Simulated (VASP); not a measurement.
The system is CsI.

```xyz
2
Lattice="0.0000 3.7476 3.7476 3.7476 0.0000 3.7476 3.7476 3.7476 0.0000" Properties=species:S:1:pos:R:3 pbc="T T T"
Cs    0.0000    0.0000    0.0000
I     3.7476    3.7476    3.7476
```

This cell differs from its parent crystal: strain -3.7%.

Base run:

```yaml
Program: VASP 6.6.1
Functional: r2SCAN
Potentials_or_basis: VASP PAW PBE potentials, release 64 (Cs_sv, I)
Cutoff: 550 eV
k_mesh: 6 × 6 × 6
Occupations: gaussian, width 0.01 eV
Spin: no spin polarisation
```

Its results: band gap on the k mesh 4.68 eV (least direct gap 4.72 eV); pressure 1.5 GPa.

Task: The run is repeated on the same cell with these changes: functional from r2SCAN to HSE06; cutoff from 550 eV to 400 eV; k mesh from 6 × 6 × 6 to 4 × 4 × 4. What comes out?

Result: Band gap on the k mesh 5.14 eV; pressure 1.5 GPa.

Several settings changed at once.

Caveats: the PAW data sets were made with another functional, which shifts forces and pressure a little; spin-orbit coupling is left out, which moves the levels of the heavy elements.

A k mesh can miss the band edges.

Wall-clock times with 2 atoms in the input: r2SCAN single point, 3.6 min; HSE06 single point, 11 min. They ran on one MPI rank of Intel Xeon 8259CL. Launch command: `mpirun -np 1 vasp_std > vasp.out`. Each time covers all that its run computed. The hosts were shared with other jobs, which can slow a run.
